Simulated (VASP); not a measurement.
ZnSe, 2 atoms in the cell. The cell holds a slab with vacuum, 2 atoms: a = 4.072 Å, b = 4.072 Å, c = 28.000 Å, α = 90.00°, β = 90.00°, γ = 120.00°. 

```yaml
Program: VASP 6.6.1
Task: single point
Functional: PBE
Dispersion: D3(BJ)
Potentials_or_basis: VASP PAW PBE potentials, release 64 (Zn, Se)
Cutoff: 400 eV
k_mesh: 9 × 9 × 1
Occupations: gaussian, width 0.02 eV
Spin: no spin polarisation
Dipole_correction: yes
Further_INCAR_settings: ALGO = Normal; EDIFF = 1e-06; NBANDS = 16; NELMDL = -8
```

Potentials or basis: VASP PAW PBE potentials, release 64 (Zn, Se).

The run is started by

```sh
$ cat potpaw_PBE.64/Zn/POTCAR potpaw_PBE.64/Se/POTCAR > POTCAR
$ mpirun -np 1 vasp_std > vasp.out
```

Hardware: 1 thread of Intel Xeon 8481C (shared host).

Problem. How long does it take, and how much memory?

Solution. It took 2.4 min on 1 thread of Intel Xeon 8481C, with other jobs on the host, peak memory 0.41 GiB. Counts: scf iterations 24, k points 12.
